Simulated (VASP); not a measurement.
# MgSe (P6_3mc) in VASP: further runs

Runs on MgSe. Level: PBE. Tasks: electric field gradients.

Program: VASP 6.6.1. These are calculated values, not measurements. Logs are shortened: lines on timing, memory, paths and dates and some standing lists are left out, and cuts for length are marked.

## (1) The cell of the first run

It takes space group P6_3mc (No. 186, hexagonal). Conventional cell: a = 4.306 Å, b = 4.306 Å, c = 6.817 Å, α = 90.00°, β = 90.00°, γ = 120.00°. Mg (site symmetry 3m) has 4 Se at 2.58 to 2.62 Å within 3.4 Å. Se (site symmetry 3m) has 4 Mg at 2.58 to 2.62 Å within 3.4 Å.

## (2) Electric field gradients, PBE (equal xx and yy strain of +2 %)

INCAR

```
PREC     = Accurate       # precision mode
ENCUT    = 520            # plane-wave cutoff, eV
EDIFF    = 1E-8           # SCF threshold, eV
ISMEAR   = -1             # smearing method
SIGMA    = 0.01           # smearing width, eV
LREAL    = False          # projectors in reciprocal space
LASPH    = True           # aspherical terms in the spheres
NELM     = 120            # most SCF steps
ALGO     = Normal         # electronic algorithm
ISIF     = 2              # what is computed and relaxed
LWAVE    = False          # write WAVECAR
LCHARG   = False          # write CHGCAR
GGA      = PE             # functional
LEFG     = True         
NBANDS   = 16             # bands
GGA_COMPAT= False
```

KPOINTS

```
Automatic mesh
0
Gamma
  7 7 4
```

POSCAR

```
MgSe
1.0
    4.3058965576      0.0000000000      0.0000000000
   -2.1529482788      3.7290158050      0.0000000000
    0.0000000000      0.0000000000      6.8167178300
Mg Se
2 2
Direct
    0.6666666667      0.3333333333      0.4983122400
    0.3333333333      0.6666666667      0.9983122400
    0.6666666667      0.3333333333      0.8766877600
    0.3333333333      0.6666666667      0.3766877600
```

Potentials or basis: VASP PAW PBE potentials, release 64 (Mg, Se).

The run is started by

```bash
$ cat potpaw_PBE.64/Mg/POTCAR potpaw_PBE.64/Se/POTCAR > POTCAR
$ mpirun -np 1 vasp_std > vasp.out
```

OUTCAR:

```text
PREC = Accurate
   ENCUT = 520
   EDIFF = 1E-8
   ISMEAR = -1
   LREAL = False
   LASPH = True
   NELM = 120
   ISIF = 2
   GGA = PE

 ion  position               nearest neighbor table
   1  0.667  0.333  0.498-   3 2.58   4 2.62   4 2.62   4 2.62
   2  0.333  0.667  0.998-   4 2.58   3 2.62   3 2.62   3 2.62
   3  0.667  0.333  0.877-   1 2.58   2 2.62   2 2.62   2 2.62
   4  0.333  0.667  0.377-   2 2.58   1 2.62   1 2.62   1 2.62

  LATTYP: Found a hexagonal cell.
 ALAT       =     4.3058965576
 C/A-ratio  =     1.5831123063

  Lattice vectors:

 A1 = (   4.3058965576,   0.0000000000,   0.0000000000)
 A2 = (  -2.1529482788,   3.7290158050,   0.0000000000)
 A3 = (   0.0000000000,   0.0000000000,   6.8167178300)

Analysis of symmetry for initial positions (statically):
=====================================================================
 Subroutine PRICEL returns:
 Original cell was already a primitive cell.

 Routine SETGRP: Setting up the symmetry group for a
 hexagonal supercell.

 Subroutine GETGRP returns: Found 12 space group operations
 (whereof  6 operations were pure point group operations)
 out of a pool of 24 trial point group operations.

The static configuration has the point symmetry C_3v.
 The point group associated with its full space group is C_6v.

Analysis of symmetry for dynamics (positions and initial velocities):
=====================================================================
 Subroutine PRICEL returns:
 Original cell was already a primitive cell.

 Routine SETGRP: Setting up the symmetry group for a
 hexagonal supercell.

 Subroutine GETGRP returns: Found 12 space group operations
 (whereof  6 operations were pure point group operations)
 out of a pool of 24 trial point group operations.

The dynamic configuration has the point symmetry C_3v.
 The point group associated with its full space group is C_6v.

 Subroutine INISYM returns: Found 12 space group operations
 (whereof  6 operations are pure point group operations),
 and found     1 'primitive' translations

----------------------------------------------------------------------------------------

                                     Primitive cell

  volume of cell :     109.4544

[... 139 lines left out ...]

 val. band max:        0.5311837892   @ k =   0.0000   0.0000   0.0000
 cond. band min:       2.9899169715   @ k =   0.0000   0.0000   0.0000
 fundamental gap:      2.4587331824
 Fermi energy:         0.7439701632

 k-point     1 :       0.0000    0.0000    0.0000
  band No.  band energies     occupation
      1     -11.0464      2.00000
      2     -10.4911      2.00000
      3      -2.6096      2.00000
      4      -0.0278      2.00000
      5      -0.0278      2.00000
      6       0.4274      2.00000
[... 433 lines left out ...]
      3      -2.2893      2.00000
      4      -2.2893      2.00000
      5      -1.2054      2.00000
      6      -1.2054      2.00000
[... 8 lines left out ...]
     15       8.7836      0.00000
     16       8.7836      0.00000

------------------------ aborting loop because EDIFF is reached ----------------------------------------

  FORCE on cell =-STRESS in cart. coord.  units (eV):
  Direction    XX          YY          ZZ          XY          YZ          ZX
  --------------------------------------------------------------------------------------
  -------------------------------------------------------------------------------------
  Total       -0.8431708     -0.8431708      0.1955675      0.0000000      0.0000000      0.0000000
  in kB      -12.3422115    -12.3422115      2.8626887      0.0000000      0.0000000      0.0000000
  external PRESSURE =      -7.2739114 kB  Pullay stress =       0.0000000 kB

 VOLUME and BASIS-vectors are now :
 -----------------------------------------------------------------------------
  energy-cutoff  :      520.00
  volume of cell :      109.45
      direct lattice vectors                 reciprocal lattice vectors
     4.305896558  0.000000000  0.000000000     0.232239671  0.134083637  0.000000000
    -2.152948279  3.729015805  0.000000000     0.000000000  0.268167273  0.000000000
     0.000000000  0.000000000  6.816717830     0.000000000  0.000000000  0.146698165

 POSITION                                       TOTAL-FORCE (eV/Angst)
 -----------------------------------------------------------------------------------
      2.15295      1.24301      3.39685        -0.000000     -0.000000     -0.127541
     -0.00000      2.48601      6.80521         0.000000      0.000000     -0.127541
      2.15295      1.24301      5.97613         0.000000     -0.000000      0.127541
     -0.00000      2.48601      2.56777        -0.000000      0.000000      0.127541
 -----------------------------------------------------------------------------------
    total drift:                               -0.000000     -0.000000      0.000100

  FREE ENERGIE OF THE ION-ELECTRON SYSTEM (eV)
  ---------------------------------------------------
  free  energy   TOTEN  =       -15.0489848847 eV

  energy  without entropy=      -15.0489848847  energy(sigma->0) =      -15.04898488

 Electric field gradients (V/A^2)
---------------------------------------------------------------------
 ion       V_xx      V_yy      V_zz      V_xy      V_xz      V_yz
---------------------------------------------------------------------
   1       0.634     0.634    -1.267     0.000    -0.000     0.000
   2       0.634     0.634    -1.267     0.000     0.000    -0.000
   3       4.948     4.948    -9.895    -0.000    -0.000     0.000
   4       4.948     4.948    -9.895    -0.000     0.000    -0.000
---------------------------------------------------------------------

 Electric field gradients after diagonalization (V/A^2)
 (convention: |V_zz| > |V_xx| > |V_yy|)
----------------------------------------------------------------------
 ion       V_xx      V_yy      V_zz     asymmetry (V_yy - V_xx)/ V_zz
----------------------------------------------------------------------
   1       0.634     0.634    -1.267       0.000
   2       0.634     0.634    -1.267       0.000
   3       4.948     4.947    -9.895       0.000
   4       4.948     4.947    -9.895       0.000
----------------------------------------------------------------------

           NMR quadrupolar parameters

 Cq : quadrupolar parameter    Cq=e*Q*V_zz/h
 eta: asymmetry parameters     (V_yy - V_xx)/ V_zz
 Q  : nuclear electric quadrupole moment in mb (millibarn)
----------------------------------------------------------------------
 ion       Cq(MHz)       eta       Q (mb)
----------------------------------------------------------------------
   1      -0.003       0.000       1.000
   2      -0.003       0.000       1.000
   3      -0.024       0.000       1.000
   4      -0.024       0.000       1.000
----------------------------------------------------------------------
```

OSZICAR:

```text
N       E                     dE             d eps       ncg     rms          rms(c)
DAV:   1     0.601071081250E+02    0.60107E+02   -0.56271E+03   768   0.791E+02
DAV:   2    -0.983375845281E+01   -0.69941E+02   -0.63847E+02  1088   0.123E+02
DAV:   3    -0.157011904803E+02   -0.58674E+01   -0.58463E+01   960   0.398E+01
DAV:   4    -0.157631687626E+02   -0.61978E-01   -0.61968E-01   936   0.494E+00
DAV:   5    -0.157637542048E+02   -0.58544E-03   -0.58544E-03   976   0.497E-01    0.417E+00
DAV:   6    -0.151031477121E+02    0.66061E+00   -0.85988E-01   856   0.405E+00    0.253E+00
DAV:   7    -0.150367650955E+02    0.66383E-01   -0.35801E-01   960   0.260E+00    0.137E+00
DAV:   8    -0.150490834711E+02   -0.12318E-01   -0.19323E-02   824   0.834E-01    0.438E-01
DAV:   9    -0.150486008408E+02    0.48263E-03   -0.51514E-04  1032   0.137E-01    0.247E-01
DAV:  10    -0.150489578943E+02   -0.35705E-03   -0.15083E-03   832   0.167E-01    0.500E-02
DAV:  11    -0.150489792173E+02   -0.21323E-04   -0.12169E-04   920   0.543E-02    0.385E-02
DAV:  12    -0.150489840923E+02   -0.48750E-05   -0.27143E-05   936   0.241E-02    0.245E-03
DAV:  13    -0.150489849980E+02   -0.90566E-06   -0.21051E-06   920   0.704E-03    0.452E-03
DAV:  14    -0.150489849378E+02    0.60106E-07   -0.13194E-07  1000   0.188E-03    0.283E-03
DAV:  15    -0.150489848767E+02    0.61186E-07   -0.20898E-07   944   0.202E-03    0.156E-04
DAV:  16    -0.150489848847E+02   -0.80570E-08   -0.55495E-09   656   0.406E-04
   1 F= -.15048985E+02 E0= -.15048985E+02  d E =-.130590E-11
```

Wall time 23 s (1 thread of Intel Xeon 6975P-C (Granite Rapids), shared host); peak memory 0.24 GiB.

What came out:

```
Free energy            : -15.0490 eV
Pressure               : -0.7 GPa
Largest force          : 0.128 eV/Å
Band gap on the k mesh : 2.46 eV, direct
```

Forces in eV/Å, atoms in the order of the input:
```
Mg   0.000  0.000 -0.128
Mg   0.000  0.000 -0.128
Se   0.000  0.000  0.128
Se   0.000  0.000  0.128
```

Stress tensor (GPa, compression positive):
```
-1.23  0.00  0.00
 0.00 -1.23  0.00
 0.00  0.00  0.29
```

Electric field gradients, principal values (V/Å²):
```tsv
atom	least	middle	greatest (by size)
1 Mg	0.634	0.634	-1.267
2 Mg	0.634	0.634	-1.267
3 Se	4.947	4.948	-9.895
4 Se	4.947	4.948	-9.895
```

Caveat: the cell differs from its parent crystal (equal xx and yy strain of +2 %); without QUAD_EFG the Cq values of the log hold for a quadrupole moment of 1 mb, not for the nuclei.

## (3) Electric field gradients, PBE (equal xx and yy strain of +2 %)

INCAR

```
SYSTEM = MgSe
ALGO = Normal
EDIFF = 1E-8
ENCUT = 520
GGA = PE
GGA_COMPAT = .FALSE.
ISIF = 2
ISMEAR = -1
LASPH = .TRUE.
LCHARG = .FALSE.
LEFG = .TRUE.
LREAL = .FALSE.
LWAVE = .FALSE.
NBANDS = 16
NELM = 120
PREC = Accurate
SIGMA = 0.01
```

KPOINTS

```
k-points
0
G
  7 7 4
  0 0 0
```

POSCAR is that of step 2.

Potentials or basis: VASP PAW PBE potentials, release 64 (Mg, Se).

The run is started by

```bash
$ cat potpaw_PBE.64/Mg/POTCAR potpaw_PBE.64/Se/POTCAR > POTCAR
$ mpirun -np 1 vasp_std > vasp.out
```

OUTCAR:

```text
SYSTEM = MgSe
   EDIFF = 1E-8
   ENCUT = 520
   GGA = PE
   ISIF = 2
   ISMEAR = -1
   LASPH = .TRUE.
   LREAL = .FALSE.
   NELM = 120
   PREC = Accurate

 ion  position               nearest neighbor table
   1  0.667  0.333  0.498-   3 2.58   4 2.62   4 2.62   4 2.62
   2  0.333  0.667  0.998-   4 2.58   3 2.62   3 2.62   3 2.62
   3  0.667  0.333  0.877-   1 2.58   2 2.62   2 2.62   2 2.62
   4  0.333  0.667  0.377-   2 2.58   1 2.62   1 2.62   1 2.62

  LATTYP: Found a hexagonal cell.
 ALAT       =     4.3058965576
 C/A-ratio  =     1.5831123063

  Lattice vectors:

 A1 = (   4.3058965576,   0.0000000000,   0.0000000000)
 A2 = (  -2.1529482788,   3.7290158050,   0.0000000000)
 A3 = (   0.0000000000,   0.0000000000,   6.8167178300)

Analysis of symmetry for initial positions (statically):
=====================================================================
 Subroutine PRICEL returns:
 Original cell was already a primitive cell.

 Routine SETGRP: Setting up the symmetry group for a
 hexagonal supercell.

 Subroutine GETGRP returns: Found 12 space group operations
 (whereof  6 operations were pure point group operations)
 out of a pool of 24 trial point group operations.

The static configuration has the point symmetry C_3v.
 The point group associated with its full space group is C_6v.

Analysis of symmetry for dynamics (positions and initial velocities):
=====================================================================
 Subroutine PRICEL returns:
 Original cell was already a primitive cell.

 Routine SETGRP: Setting up the symmetry group for a
 hexagonal supercell.
[... 620 lines left out ...]

  FORCE on cell =-STRESS in cart. coord.  units (eV):
  Direction    XX          YY          ZZ          XY          YZ          ZX
  --------------------------------------------------------------------------------------
  -------------------------------------------------------------------------------------
  Total       -0.8431708     -0.8431708      0.1955675      0.0000000      0.0000000      0.0000000
  in kB      -12.3422115    -12.3422115      2.8626887      0.0000000      0.0000000      0.0000000
  external PRESSURE =      -7.2739114 kB  Pullay stress =       0.0000000 kB

 VOLUME and BASIS-vectors are now :
 -----------------------------------------------------------------------------
  energy-cutoff  :      520.00
  volume of cell :      109.45
      direct lattice vectors                 reciprocal lattice vectors
     4.305896558  0.000000000  0.000000000     0.232239671  0.134083637  0.000000000
    -2.152948279  3.729015805  0.000000000     0.000000000  0.268167273  0.000000000
     0.000000000  0.000000000  6.816717830     0.000000000  0.000000000  0.146698165

 POSITION                                       TOTAL-FORCE (eV/Angst)
 -----------------------------------------------------------------------------------
      2.15295      1.24301      3.39685        -0.000000     -0.000000     -0.127541
     -0.00000      2.48601      6.80521         0.000000      0.000000     -0.127541
      2.15295      1.24301      5.97613         0.000000     -0.000000      0.127541
     -0.00000      2.48601      2.56777        -0.000000      0.000000      0.127541
 -----------------------------------------------------------------------------------
    total drift:                               -0.000000     -0.000000      0.000100

  FREE ENERGIE OF THE ION-ELECTRON SYSTEM (eV)
  ---------------------------------------------------
  free  energy   TOTEN  =       -15.0489848847 eV

  energy  without entropy=      -15.0489848847  energy(sigma->0) =      -15.04898488

 Electric field gradients (V/A^2)
---------------------------------------------------------------------
 ion       V_xx      V_yy      V_zz      V_xy      V_xz      V_yz
---------------------------------------------------------------------
   1       0.634     0.634    -1.267     0.000    -0.000     0.000
   2       0.634     0.634    -1.267     0.000     0.000    -0.000
   3       4.948     4.948    -9.895    -0.000    -0.000     0.000
   4       4.948     4.948    -9.895    -0.000     0.000    -0.000
---------------------------------------------------------------------

 Electric field gradients after diagonalization (V/A^2)
 (convention: |V_zz| > |V_xx| > |V_yy|)
----------------------------------------------------------------------
 ion       V_xx      V_yy      V_zz     asymmetry (V_yy - V_xx)/ V_zz
----------------------------------------------------------------------
   1       0.634     0.634    -1.267       0.000
   2       0.634     0.634    -1.267       0.000
   3       4.948     4.947    -9.895       0.000
   4       4.948     4.947    -9.895       0.000
----------------------------------------------------------------------

           NMR quadrupolar parameters

 Cq : quadrupolar parameter    Cq=e*Q*V_zz/h
 eta: asymmetry parameters     (V_yy - V_xx)/ V_zz
 Q  : nuclear electric quadrupole moment in mb (millibarn)
----------------------------------------------------------------------
 ion       Cq(MHz)       eta       Q (mb)
----------------------------------------------------------------------
   1      -0.003       0.000       1.000
   2      -0.003       0.000       1.000
   3      -0.024       0.000       1.000
   4      -0.024       0.000       1.000
----------------------------------------------------------------------
```

OSZICAR:

```text
N       E                     dE             d eps       ncg     rms          rms(c)
DAV:   1     0.601071081250E+02    0.60107E+02   -0.56271E+03   768   0.791E+02
DAV:   2    -0.983375845281E+01   -0.69941E+02   -0.63847E+02  1088   0.123E+02
DAV:   3    -0.157011904803E+02   -0.58674E+01   -0.58463E+01   960   0.398E+01
DAV:   4    -0.157631687626E+02   -0.61978E-01   -0.61968E-01   936   0.494E+00
DAV:   5    -0.157637542048E+02   -0.58544E-03   -0.58544E-03   976   0.497E-01    0.417E+00
DAV:   6    -0.151031477121E+02    0.66061E+00   -0.85988E-01   856   0.405E+00    0.253E+00
DAV:   7    -0.150367650955E+02    0.66383E-01   -0.35801E-01   960   0.260E+00    0.137E+00
DAV:   8    -0.150490834711E+02   -0.12318E-01   -0.19323E-02   824   0.834E-01    0.438E-01
DAV:   9    -0.150486008408E+02    0.48263E-03   -0.51514E-04  1032   0.137E-01    0.247E-01
DAV:  10    -0.150489578943E+02   -0.35705E-03   -0.15083E-03   832   0.167E-01    0.500E-02
DAV:  11    -0.150489792173E+02   -0.21323E-04   -0.12169E-04   920   0.543E-02    0.385E-02
DAV:  12    -0.150489840923E+02   -0.48750E-05   -0.27143E-05   936   0.241E-02    0.245E-03
DAV:  13    -0.150489849980E+02   -0.90566E-06   -0.21051E-06   920   0.704E-03    0.452E-03
DAV:  14    -0.150489849378E+02    0.60106E-07   -0.13194E-07  1000   0.188E-03    0.283E-03
DAV:  15    -0.150489848767E+02    0.61186E-07   -0.20898E-07   944   0.202E-03    0.156E-04
DAV:  16    -0.150489848847E+02   -0.80570E-08   -0.55495E-09   656   0.406E-04
   1 F= -.15048985E+02 E0= -.15048985E+02  d E =-.130590E-11
```

It took 20 s on 1 thread of Intel Xeon 6975P-C (Granite Rapids), shared host; peak memory 0.23 GiB.

Results:

```yaml
Free_energy: -15.0490 eV
Pressure: -0.7 GPa
Largest_force: 0.128 eV/Å
Band_gap_on_the_k_mesh: 2.46 eV, direct
```

Forces on the atoms (eV/Å):
```
Mg   0.000  0.000 -0.128
Mg   0.000  0.000 -0.128
Se   0.000  0.000  0.128
Se   0.000  0.000  0.128
```

Stress tensor (GPa, compression positive):
```
-1.23  0.00  0.00
 0.00 -1.23  0.00
 0.00  0.00  0.29
```

Levels at points of the mesh, in eV from the valence-band top:
| k point | band 5 | band 6 | band 7 | band 8 | band 9 | band 10 | band 11 | band 12 |
| --- | --- | --- | --- | --- | --- | --- | --- | --- |
| (0.00, 0.00, 0.00) | -0.56 | -0.10 | -0.10 | 0.00 | 2.46 | 3.68 | 6.61 | 6.61 |
| (0.00, 0.00, 0.50) | -0.34 | -0.34 | -0.34 | -0.34 | 3.95 | 3.95 | 6.81 | 6.81 |

Electric field gradients, principal values (V/Å²):
| atom | least | middle | greatest (by size) |
| --- | --- | --- | --- |
| 1 Mg | 0.634 | 0.634 | -1.267 |
| 2 Mg | 0.634 | 0.634 | -1.267 |
| 3 Se | 4.947 | 4.948 | -9.895 |
| 4 Se | 4.947 | 4.948 | -9.895 |

Caveat: the cell differs from its parent crystal (equal xx and yy strain of +2 %); without QUAD_EFG the Cq values of the log hold for a quadrupole moment of 1 mb, not for the nuclei.

(Continued in part 2 of 4.)
